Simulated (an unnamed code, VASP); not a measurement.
Zr2SbH in VASP and in the unnamed code

```
CELL_PARAMETERS angstrom
3.26525 0.00000 0.00000
-1.63263 2.82779 0.00000
0.00000 0.00000 7.67175
ATOMIC_POSITIONS crystal
Zr 0.00000 0.00000 0.80935
Zr 0.00000 0.00000 0.19065
Sb 0.66667 0.33333 0.50000
H 0.33333 0.66667 0.00000
```

Alike in both runs: functional PBE; k mesh 18 × 18 × 6; occupations gaussian, width 0.1 eV; no spin polarisation.

The unnamed code relaxed the structure, and its values are those at the end. VASP's run is a single point on that final structure, the one shown.

|  | VASP | unnamed code |
| --- | --- | --- |
| version | VASP 6.6.1 | unnamed code |
| potentials or method | VASP PAW PBE potentials, release 64 (Zr_sv, Sb, H) | scalar-relativistic, plane waves, PAW |
| plane-wave cutoff (eV) | 520 | 420 |
| valence electrons in the cell | 30 | 40 |

```tsv
	VASP	unnamed code	unnamed code less VASP
gap on the k mesh at the Fermi level (eV)	none	none	-
pressure (GPa)	0.0	0.0	+0.01
```

A gap of «none» marks a metal or a gap that the smearing closes. VASP's potentials hold 30 valence electrons a cell and the unnamed code's 40, so a difference there can come from the potentials and not from the codes.

Neither program's run includes spin-orbit coupling.

Run times:

|  | VASP | unnamed code |
| --- | --- | --- |
| wall time | not given | 111 s |
| run on | 1 core | 1 thread |
| processor | AMD EPYC 9R45 (Zen 5) | Arm Neoverse V2 |
| launch command | `mpirun -np 1 vasp_std > vasp.out` | `dft run input.yaml --threads 1 --pin off --max-ram 2048MiB --backend cpu --events-out ev --progress --plain --runs-dir out` |

Each run was timed once on a shared host, so it is rough. The unnamed code's time covers its whole relaxation, of 5 steps. The unnamed code was a development build. These times show the scale of the cost.
